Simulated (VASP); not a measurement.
# MnO (Fm-3m) in VASP: notebook, part 2 of 2

VASP 6.6.1.

**4. Single point, PBE, collinear spin, ferromagnetic start**

File INCAR:

```
SYSTEM = MnO
PREC     = Accurate       ! precision mode
ENCUT    = 600            ! plane-wave cutoff, eV
EDIFF    = 1E-6           ! SCF threshold, eV
ISMEAR   = 1              ! smearing method
SIGMA    = 0.05           ! smearing width, eV
LREAL    = .False.        ! projectors in reciprocal space
LASPH    = .True.         ! aspherical terms in the spheres
NELM     = 200            ! most SCF steps
ALGO     = Normal         ! electronic algorithm
ISIF     = 2              ! what is computed and relaxed
LWAVE    = .False.        ! write WAVECAR
LCHARG   = .False.        ! write CHGCAR
ISPIN    = 2              ! spin polarisation
MAGMOM   = 4 0            ! initial moments
LORBIT   = 11             ! projections on sites
LMAXMIX  = 4              ! l up to which the mixer works
GGA      = PE             ! functional
NBANDS   = 20             ! bands
GGA_COMPAT= .False.
```

File KPOINTS:

```
regular mesh
0
Gamma
  9 9 9
  0 0 0
```

File POSCAR:

```
MnO
1.0
    3.1437970000      0.0000000000      0.0000000000
    1.5718985000      2.7226080663      0.0000000000
    1.5718985000      0.9075360221      2.5668995016
Mn O
1 1
Direct
    0.0000000000      0.0000000000      0.0000000000
    0.5000000000      0.5000000000      0.5000000000
```

Potentials or basis: VASP PAW PBE potentials, release 64 (Mn_pv, O).

Started as:

```bash
cat potpaw_PBE.64/Mn_pv/POTCAR potpaw_PBE.64/O/POTCAR > POTCAR
mpirun -np 1 vasp_std > vasp.out
```

OUTCAR:

```text
SYSTEM = MnO
   PREC = Accurate
   ENCUT = 600
   EDIFF = 1E-6
   ISMEAR = 1
   LREAL = .False.
   LASPH = .True.
   NELM = 200
   ISIF = 2
   ISPIN = 2
   LORBIT = 11
   GGA = PE

 ion  position               nearest neighbor table
   1  0.000  0.000  0.000-   2 2.22   2 2.22   2 2.22   2 2.22   2 2.22   2 2.22
   2  0.500  0.500  0.500-   1 2.22   1 2.22   1 2.22   1 2.22   1 2.22   1 2.22

  LATTYP: Found a face centered cubic cell.
 ALAT       =     4.4460003547

  Lattice vectors:

 A1 = (   3.1437970000,   0.0000000000,   0.0000000000)
 A2 = (   1.5718985000,   2.7226080663,   0.0000000000)
 A3 = (   1.5718985000,   0.9075360221,   2.5668995016)

Analysis of symmetry for initial positions (statically):
=====================================================================
 Subroutine PRICEL returns:
 Original cell was already a primitive cell.

 Routine SETGRP: Setting up the symmetry group for a
 face centered cubic supercell.

 Subroutine GETGRP returns: Found 48 space group operations
 (whereof 48 operations were pure point group operations)
 out of a pool of 48 trial point group operations.

The static configuration has the point symmetry O_h .

Analysis of symmetry for dynamics (positions and initial velocities):
=====================================================================
 Subroutine PRICEL returns:
 Original cell was already a primitive cell.

 Routine SETGRP: Setting up the symmetry group for a
 face centered cubic supercell.

 Subroutine GETGRP returns: Found 48 space group operations
 (whereof 48 operations were pure point group operations)
 out of a pool of 48 trial point group operations.

The dynamic configuration has the point symmetry O_h .

Analysis of structural, dynamic, and magnetic symmetry:
=====================================================================
 Subroutine PRICEL returns:
 Original cell was already a primitive cell.

 Routine SETGRP: Setting up the symmetry group for a
 face centered cubic supercell.

 Subroutine GETGRP returns: Found 48 space group operations
 (whereof 48 operations were pure point group operations)
 out of a pool of 48 trial point group operations.

The overall configuration has the point symmetry O_h .

 Subroutine INISYM returns: Found 48 space group operations
 (whereof 48 operations are pure point group operations),
 and found     1 'primitive' translations

----------------------------------------------------------------------------------------

                                     Primitive cell

  volume of cell :      21.9709

  direct lattice vectors                    reciprocal lattice vectors
     3.143797000  0.000000000  0.000000000     0.318086696 -0.183647439 -0.129858350
     1.571898500  2.722608066  0.000000000     0.000000000  0.367294879 -0.129858350
     1.571898500  0.907536022  2.566899502     0.000000000  0.000000000  0.389575049

  length of vectors
     3.143797000  3.143797000  3.143797000     0.389575049  0.389575049  0.389575049

  position of ions in fractional coordinates (direct lattice)
     0.000000000  0.000000000  0.000000000
     0.500000000  0.500000000  0.500000000

  ion indices of the primitive-cell ions
   primitive index   ion index
                 1           1
                 2           2

----------------------------------------------------------------------------------------

 KPOINTS: regular mesh

Automatic generation of k-mesh.
 Grid dimensions read from file:
 generate k-points for:    9    9    9
[... 57 lines left out ...]
   ICHARG =      2    charge: 1-file 2-atom 10-const
   ISPIN  =      2    spin polarized calculation?
   LNONCOLLINEAR =      F non collinear calculations
   LSORBIT =      F    spin-orbit coupling
   LASPH  =      T    aspherical Exc in radial PAW
   ENCUT  =  600.0 eV  44.10 Ry    6.64 a.u.   6.28  6.28  6.28*2*pi/ulx,y,z
   NELM   =    200;   NELMIN=  2; NELMDL= -5     # of ELM steps
   EDIFF  = 0.1E-05   stopping-criterion for ELM
   LREAL  =      F    real-space projection
   EDIFFG = 0.1E-04   stopping-criterion for IOM
   NSW    =      0    number of steps for IOM
   IBRION =     -1    ionic relax: 0-MD 1-quasi-New 2-CG
   NFREE  =      0    steps in history (QN), initial steepest desc. (CG)
   ISIF   =      2    stress and relaxation
   ISYM   =      2    0-nonsym 1-usesym 2-fastsym
   POTIM  = 0.5000    time-step for ionic-motion
   TEBEG  =    0.0;   TEEND  =   0.0 temperature during run
   PSTRESS=    0.0 pullay stress
   NELECT =      19.0000    total number of electrons
   NUPDOWN=      -1.0000    fix difference up-down
   EMIN   =  10.00;   EMAX   =-10.00  energy-range for DOS
   EFERMI =   0.00;   METHOD = LEGACY
   ISMEAR =     1;   SIGMA  =   0.05  broadening in eV -4-tet -1-fermi 0-gaus
   EFERMI_NEDOS =   21; number of points for ismear=-14 and -15
   IALGO  =     38    algorithm
   IMIX   =      4    mixing-type and parameters
     AMIX     =   0.40;   BMIX     =  1.00
     AMIX_MAG =   1.60;   BMIX_MAG =  1.00
  volume/ion in A,a.u.               =      10.99        74.13
  Fermi-wavevector in a.u.,A,eV,Ry     =   1.559708  2.947420 33.098729  2.432688
  Thomas-Fermi vector in A             =   2.663027
   LORBIT       =     11    0 simple, 1 ext, 2 COOP (PROOUT), +10 PAW based schemes
   GGA     = PE    functional components
   LHFCALC =     F    Hartree Fock is set to
   AEXX    =    0.0000 exact exchange contribution
   IVDW    =     0    specifies the selected vdW correction
   LEPSILON=     F    determine dielectric tensor
   LRPA    =     F    only Hartree local field effects (RPA)
 spin polarized calculation
 Methfessel and Paxton  Order N= 1 SIGMA  =   0.05
  energy-cutoff  :      600.00
  volume of cell :       21.97
 maximum number of plane-waves:       751
 NGX is ok and might be reduce to    28

 number of electron      18.9999997 magnetization       4.7302739

 Free energy of the ion-electron system (eV)
  ---------------------------------------------------
  ext. energy  EPLUGINS =         0.00000000
  ---------------------------------------------------
  free energy    TOTEN  =       -16.40710609 eV

  energy without entropy =      -16.40713239  energy(sigma->0) =      -16.40711486

 E-fermi :   7.5800     XC(G=0): -11.8659

 val. band max:        7.5602183167   @ k =   0.2222   0.2222   0.0000
 cond. band min:       7.6065495316   @ k =  -0.3333   0.2222  -0.0000
 fundamental gap:      0.0463312149
 Fermi energy:         7.5799909571

 spin component 1

 k-point     1 :       0.0000    0.0000    0.0000
  band No.  band energies     occupation
      1     -42.8274      1.00000
      2     -42.8274      1.00000
      3     -42.8274      1.00000
      4     -12.7436      1.00000
      5       3.7764      1.00000
      6       3.7764      1.00000
[... 541 lines left out ...]
     19      33.3305      0.00000
     20      35.6405      0.00000

 [... further k-points ...]

 spin component 2

 k-point     1 :       0.0000    0.0000    0.0000
  band No.  band energies     occupation
      1     -38.1920      1.00000
      2     -38.1920      1.00000
      3     -38.1920      1.00000
      4     -12.3174      1.00000
      5       4.1476      1.00000
      6       4.1476      1.00000
[... 541 lines left out ...]
     19      34.3118      0.00000
     20      35.9124      0.00000

 [... further k-points ...]
[... 5 lines left out ...]
  --------------------------------------------------------------------------------------
  -------------------------------------------------------------------------------------
  Total       -0.1434542     -0.1434542     -0.1434542     -0.0000000      0.0000000      0.0000000
  in kB      -10.4610497    -10.4610497    -10.4610497     -0.0000000      0.0000000      0.0000000
  external PRESSURE =     -10.4610497 kB  Pullay stress =       0.0000000 kB

 VOLUME and BASIS-vectors are now :
 -----------------------------------------------------------------------------
  energy-cutoff  :      600.00
  volume of cell :       21.97
      direct lattice vectors                 reciprocal lattice vectors
     3.143797000  0.000000000  0.000000000     0.318086696 -0.183647439 -0.129858350
     1.571898500  2.722608066  0.000000000     0.000000000  0.367294879 -0.129858350
     1.571898500  0.907536022  2.566899502     0.000000000  0.000000000  0.389575049

 POSITION                                       TOTAL-FORCE (eV/Angst)
 -----------------------------------------------------------------------------------
      0.00000      0.00000      0.00000         0.000000     -0.000000      0.000000
      3.14380      1.81507      1.28345        -0.000000      0.000000      0.000000
 -----------------------------------------------------------------------------------
    total drift:                                0.000000      0.000000      0.000000

  FREE ENERGIE OF THE ION-ELECTRON SYSTEM (eV)
  ---------------------------------------------------
  free  energy   TOTEN  =       -16.4071060938 eV

  energy  without entropy=      -16.4071323927  energy(sigma->0) =      -16.40711486

 total charge

# of ion       s       p       d       tot
------------------------------------------
    1        0.202   6.176   4.978  11.355
    2        1.558   3.414   0.000   4.971
--------------------------------------------------
tot          1.760   9.589   4.978  16.327

 magnetization (x)

# of ion       s       p       d       tot
------------------------------------------
    1        0.034   0.026   4.245   4.305
    2        0.030   0.164   0.000   0.193
--------------------------------------------------
tot          0.064   0.189   4.245   4.498
```

Wall time 35 s (1 thread of Intel Xeon 8481C, shared host); peak memory 0.19 GiB.

What came out:

```yaml
Free_energy: -16.4071 eV
Pressure: -1.0 GPa
Net_moment: 4.73 μB per cell
Site_moments: Mn +4.30; O +0.19 μB
Valence_electrons_inside_the_program's_atomic_spheres: Mn 11.36; O 4.97
```

Levels at points of the mesh, in eV from the Fermi level:
Spin up:
```tsv
k point	band 8	band 9	band 10	band 11	band 12	band 13	band 14	band 15	band 16	band 17
(0.00, 0.00, 0.00)	-3.25	-3.25	-3.25	-2.73	-2.73	-0.56	13.94	16.30	16.30	16.30
```
Spin down:
| k point | band 3 | band 4 | band 5 | band 6 | band 7 | band 8 | band 9 | band 10 | band 11 | band 12 |
| --- | --- | --- | --- | --- | --- | --- | --- | --- | --- | --- |
| (0.00, 0.00, 0.00) | -45.77 | -19.90 | -3.43 | -3.43 | -3.43 | 0.68 | 0.68 | 0.68 | 0.73 | 1.31 |

Caveat: a cell with one magnetic atom can't hold antiferromagnetic order, which such compounds often take; semilocal functionals often make such compounds metallic where correlation or magnetic order opens a gap, which also shifts bond lengths.

**5. Overview**

| smearing | gap on the mesh (eV) | pressure (GPa) | moment (μB) |
| --- | --- | --- | --- |
| methfessel-paxton 0.25 eV | none | -0.2 | 4.77 |
| methfessel-paxton 0.025 eV | none | -1.2 | 4.73 |
| methfessel-paxton 0.05 eV | none | -1.0 | 4.73 |

Alike in all rows: task single point; level PBE; potentials or basis VASP PAW PBE potentials, release 64 (Mn_pv, O); spin collinear, ferromagnetic start; cell as given; k mesh 9 × 9 × 9; cutoff (eV) 600.

Caveats: a cell with one magnetic atom can't hold antiferromagnetic order, which such compounds often take; semilocal functionals often make such compounds metallic where correlation or magnetic order opens a gap, which also shifts bond lengths.

Total energies depend on the potentials used, so only differences within one code and one set of settings carry meaning.

The gap in the log of VASP goes by the Fermi energy; the results here count the filled bands.